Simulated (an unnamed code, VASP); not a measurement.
## As: VASP beside the unnamed code

```
CELL_PARAMETERS angstrom
-1.64592 1.64592 1.64592
1.64592 -1.64592 1.64592
1.64592 1.64592 -1.64592
ATOMIC_POSITIONS crystal
As 0.00000 0.00000 0.00000
```

Alike in both runs: functional LDA; k mesh 13 × 13 × 13; occupations fermi-dirac, width 0.1 eV; no spin polarisation.

The unnamed code relaxed the structure, and its values are those at the end. VASP's run is a single point on that final structure, the one shown.

```csv
,VASP,unnamed code
version,VASP 6.6.1,unnamed code
potentials or method,"VASP PAW LDA potentials, release 64 (As), cutoff 520 eV","plane waves (420 eV) with PAW, scalar-relativistic"
valence electrons in the cell,5,15
```

|  | VASP | unnamed code | unnamed code less VASP |
| --- | --- | --- | --- |
| pressure (GPa) | 0.3 | 0.0 | -0.27 |

LDA's correlation is that of Perdew and Zunger in VASP and of Perdew and Wang (1992) in the unnamed code. VASP's potentials hold 5 valence electrons a cell and the unnamed code's 15, so a difference there can come from the potentials and not from the codes.

How long it took:

|  | VASP | unnamed code |
| --- | --- | --- |
| wall time | not given | 2.4 s |
| run on | 1 core | 2 threads |
| processor | AMD EPYC 7R43 (Zen 3) | Arm Neoverse V1 |
| launch command | `mpirun -np 1 vasp_std > vasp.out` | not recorded |

Each run was timed once on a shared host, so it is rough. The unnamed code's time covers its whole relaxation, of 5 steps. The unnamed code was a development build.
